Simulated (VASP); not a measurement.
# TmI4: relaxation of cell and atoms with PBE

TmI4:

```
Tm I
1.0
     0.00000    6.02485    6.02485
     6.02485    0.00000    6.02485
     6.02485    6.02485    0.00000
Tm I
2 8
Direct
  0.25000 0.25000 0.25000
  0.75000 0.75000 0.75000
  0.60626 0.60626 0.60626
  0.60626 0.60626 0.18123
  0.60626 0.18123 0.60626
  0.18123 0.60626 0.60626
  0.39374 0.39374 0.81877
  0.39374 0.39374 0.39374
  0.39374 0.81877 0.39374
  0.81877 0.39374 0.39374
```

The cell was generated, and may not be a known phase.

```yaml
Program: VASP 6.6.1
Task: relaxation of cell and atoms
Functional: PBE
Potentials_or_basis: VASP PAW PBE potentials, release 64 (Tm_3, I), 4f in core
Cutoff: 500 eV
k_mesh: 3 × 3 × 3
Occupations: gaussian, width 0.2 eV
Spin: no spin polarisation
Dipole_correction: no
Further_INCAR_settings: ALGO = Normal; EDIFF = 1e-07; IBRION = 2; EDIFFG = -0.08; NSW = 36; ISIF = 3
```

```yaml
Relaxed_volume: 78.43 Å³/atom
Relaxed_cell: a = 10.351 Å, b = 10.351 Å, c = 10.351 Å, α = 60.00°, β = 60.00°, γ = 60.00°
Space_group_after_relaxing_to_0.1_Å: Fm-3m (No. 225)
Energy_gained_by_relaxing: 3158.1 meV/atom
Ionic_steps: 13
Pressure_after_relaxing: 0.0 GPa
Largest_force_after_relaxing: 0.046 eV/Å
Band_gap_on_the_k_mesh: zero (filled and empty bands overlap)
```

Forces in eV/Å, atoms in the order of the input:
```
Tm   0.000  0.000  0.000
Tm   0.000  0.000  0.000
I    0.026  0.026  0.026
I   -0.026 -0.026  0.026
I   -0.026  0.026 -0.026
I    0.026 -0.026 -0.026
I    0.026  0.026 -0.026
I   -0.026 -0.026 -0.026
I    0.026 -0.026  0.026
I   -0.026  0.026  0.026
```

The path:
| step | energy change (eV) | largest force (eV/Å) | pressure (GPa) | volume (Å³) |
| --- | --- | --- | --- | --- |
| 1 | 0.0000 | 13.5465 | 27.22 | 437.39 |
| 2 | -28.9876 | 1.4155 | -1.95 | 1096.55 |
| 3 | -30.0412 | 1.4695 | -1.35 | 751.94 |
| 4 | -30.1001 | 1.3907 | -1.60 | 786.10 |
| 5 | -30.0791 | 1.4306 | -1.47 | 766.46 |
| 6 | -31.0618 | 0.8245 | -0.22 | 704.84 |
| 7 | -31.1871 | 0.3708 | 0.71 | 675.52 |
| 8 | -31.1881 | 0.4091 | 0.64 | 677.68 |
| 9 | -31.3342 | 0.2716 | 0.51 | 695.36 |
| 10 | -31.5443 | 0.0676 | 0.36 | 750.27 |
| 11 | -31.5582 | 0.1471 | 0.37 | 766.40 |
| 12 | -31.5582 | 0.2259 | -0.30 | 802.87 |
| 13 | -31.5810 | 0.0455 | 0.01 | 784.28 |

Final structure:
```
Tm I
1.0
     0.00000    7.31948    7.31948
     7.31948    0.00000    7.31948
     7.31948    7.31948    0.00000
Tm I
2 8
Direct
  0.25000 0.25000 0.25000
  0.75000 0.75000 0.75000
  0.63776 0.63776 0.63776
  0.63776 0.63776 0.08672
  0.63776 0.08672 0.63776
  0.08672 0.63776 0.63776
  0.36224 0.36224 0.91328
  0.36224 0.36224 0.36224
  0.36224 0.91328 0.36224
  0.91328 0.36224 0.36224
```

Levels at points of the mesh, in eV from the Fermi level:
```
           k point  band 33  band 34  band 35  band 36  band 37  band 38  band 39  band 40  band 41  band 42
(0.00, 0.00, 0.00)    -0.71    -0.51    -0.51    -0.02    -0.02    -0.02     3.79     3.79     4.34     4.42
```

It took 18 min on 1 thread of AMD EPYC 9R45 96-Core Processor (Zen 5), with other jobs on the host, peak memory 0.62 GiB.

Caveat: the volume moved by over 15 % at a fixed basis, so the end points are rough; spin-orbit coupling is left out, which moves the levels of the heavy elements; the 4f electrons are frozen in the core, so they carry no moment and show no levels; the run has no spin polarisation; the relaxation stopped at a loose force limit of 0.08 eV/Å, so its end isn't a converged minimum. Spin polarisation is off, so any magnetic state and its effect on volume and gap are missing.
